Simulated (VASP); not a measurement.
Wanted: the native input for a VASP 6.6.1 run.

* Task: relaxation of cell and atoms
* Functional: PBE
* Potentials or basis: VASP PAW PBE potentials, release 64 (Ba_sv, Hf_pv, O)
* Cutoff: 600 eV
* k mesh: 12 × 12 × 4
* Occupations: gaussian, width 0.1 eV
* Spin: no spin polarisation
* Dipole correction: no
* Further INCAR settings: ALGO = Normal; EDIFF = 1e-07; IBRION = 2; EDIFFG = -0.01; NSW = 100; ISIF = 3

The structure of BaHf3O2 lies in POSCAR:

```
BaHf3O2
1.0
    3.0671336977      0.0000000000      0.0000000000
    0.0000000000      3.0671336977      0.0000000000
    0.0000000000      0.0000000000     12.3844997645
Ba Hf O
1 3 2
Direct
    0.5000000000      0.5000000000      0.5000000000
    0.0000000000      0.0000000000      0.0000000000
    0.0000000000      0.0000000000      0.7617121781
    0.0000000000      0.0000000000      0.2382878219
    0.5000000000      0.5000000000      0.7274410779
    0.5000000000      0.5000000000      0.2725589221
```

The cell was generated, and may not be a known phase.

One way to write it, as run:

INCAR

```
ALGO = Normal
EDIFF = 1E-7
EDIFFG = -0.01
ENCUT = 600
GGA = PE
IBRION = 2
ISIF = 3
ISMEAR = 0
LASPH = True
LCHARG = False
LREAL = False
LWAVE = False
NELM = 100
NSW = 100
PREC = Accurate
SIGMA = 0.1
```

KPOINTS

```
k-points
0
Gamma
  12 12 4
```

Potentials or basis: VASP PAW PBE potentials, release 64 (Ba_sv, Hf_pv, O).

The run is started by

```bash
$ cat potpaw_PBE.64/Ba_sv/POTCAR potpaw_PBE.64/Hf_pv/POTCAR potpaw_PBE.64/O/POTCAR > POTCAR
$ mpirun -np 1 vasp_std > vasp.out
```

It gave:

| Item | Value |
| --- | --- |
| Relaxed volume | 19.52 Å³/atom |
| Relaxed cell | a = 3.079 Å, b = 3.079 Å, c = 12.356 Å, α = 90.00°, β = 90.00°, γ = 90.00° |
| Space group after relaxing (to 0.1 Å) | P4/mmm (No. 123) |
| Energy gained by relaxing | 3.3 meV/atom |
| Ionic steps | 15 |
| Pressure after relaxing | -0.1 GPa |
| Largest force after relaxing | 0.009 eV/Å |
| Band gap on the k mesh | zero (bands 26 and 27 overlap by 0.93 eV) |

Caveat: spin-orbit coupling is left out, which moves the levels of the heavy elements.

It took 39 min on 1 thread of AMD EPYC 9R45 96-Core Processor (Zen 5) (shared host), peak memory 0.53 GiB.
